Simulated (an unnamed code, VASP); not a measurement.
# Be: VASP beside the unnamed code

INCAR

```
SYSTEM = Be
PREC = Accurate
ENCUT = 600
EDIFF = 1E-6
ISMEAR = 0
SIGMA = 0.1
LREAL = .FALSE.
LASPH = .TRUE.
NELM = 80
ALGO = Normal
ISIF = 3
LWAVE = .FALSE.
LCHARG = .FALSE.
GGA = PE
IBRION = 2
NSW = 90
EDIFFG = -0.04
```

The input KPOINTS:

```
regular mesh
0
G
  9 9 2
  0 0 0
```

File POSCAR:

```
Be
1.0
    2.7181344566      0.0000000000      0.0000000000
   -1.3590672282      2.3539734903      0.0000000000
    0.0000000000      0.0000000000      8.8773464966
Be
8
Direct
    0.0000000000      0.0000000000      0.0937500000
    0.0000000000      0.0000000000      0.5937500000
    0.0000000000      0.0000000000      0.4062500000
    0.0000000000      0.0000000000      0.9062500000
    0.3333333333      0.6666666667      0.1562500000
    0.6666666667      0.3333333333      0.6562500000
    0.3333333333      0.6666666667      0.3437500000
    0.6666666667      0.3333333333      0.8437500000
```

Input for the unnamed code:

```yaml
crystal:
  lattice:
    - [2.7181344566, 0.0, 0.0]
    - [-1.3590672282, 2.3539734903, 0.0]
    - [0.0, 0.0, 8.8773464966]
  atoms:
    - { symbol: Be, position: [0.0, 0.0, 0.09375] }
    - { symbol: Be, position: [0.0, 0.0, 0.59375] }
    - { symbol: Be, position: [0.0, 0.0, 0.40625] }
    - { symbol: Be, position: [0.0, 0.0, 0.90625] }
    - { symbol: Be, position: [0.3333333333, 0.6666666667, 0.15625] }
    - { symbol: Be, position: [0.6666666667, 0.3333333333, 0.65625] }
    - { symbol: Be, position: [0.3333333333, 0.6666666667, 0.34375] }
    - { symbol: Be, position: [0.6666666667, 0.3333333333, 0.84375] }
basis:
  ecutwfc: 420
kpoints:
  mp_grid: { grid: [9, 9, 2] }
hamiltonian:
  xc: pbe
scf:
  occupations: { method: gaussian, width: 0.1 }
  lower_state_search: "off"
output:
  forces: true
  stress: true
  eigenvalues: true
relax:
  adjacent_minimum: "off"
  f_tol: 0.04
  max_steps: 70
  cell: { stress_tol: 0.4 }
```

Alike in both runs: task relaxation of cell and atoms; functional PBE; k mesh 9 × 9 × 2; occupations gaussian, width 0.1 eV; no spin polarisation.

```csv
,VASP,unnamed code
version,VASP 6.6.1,unnamed code
potentials or method,"VASP PAW PBE potentials, release 64 (Be), cutoff 600 eV","scalar-relativistic, plane waves, PAW"
valence electrons in the cell,16,16
```

The unnamed code gave:

```
gap on the k mesh at the Fermi level, each at its own relaxed structure (eV) : none
relaxed volume (Å³/atom)                                                     : 11.12
relaxed cell length with the largest relative difference (Å)                 : 3.545
```

Task: Which values does VASP return?

Result: gap on the k mesh at the Fermi level, each at its own relaxed structure (eV): none; relaxed volume (Å³/atom): 11.10; relaxed cell length with the largest relative difference (Å): 3.540.

A gap of «none» marks a metal or a gap that the smearing closes.

Noted on VASP's run: the volume moved by over 15 %.
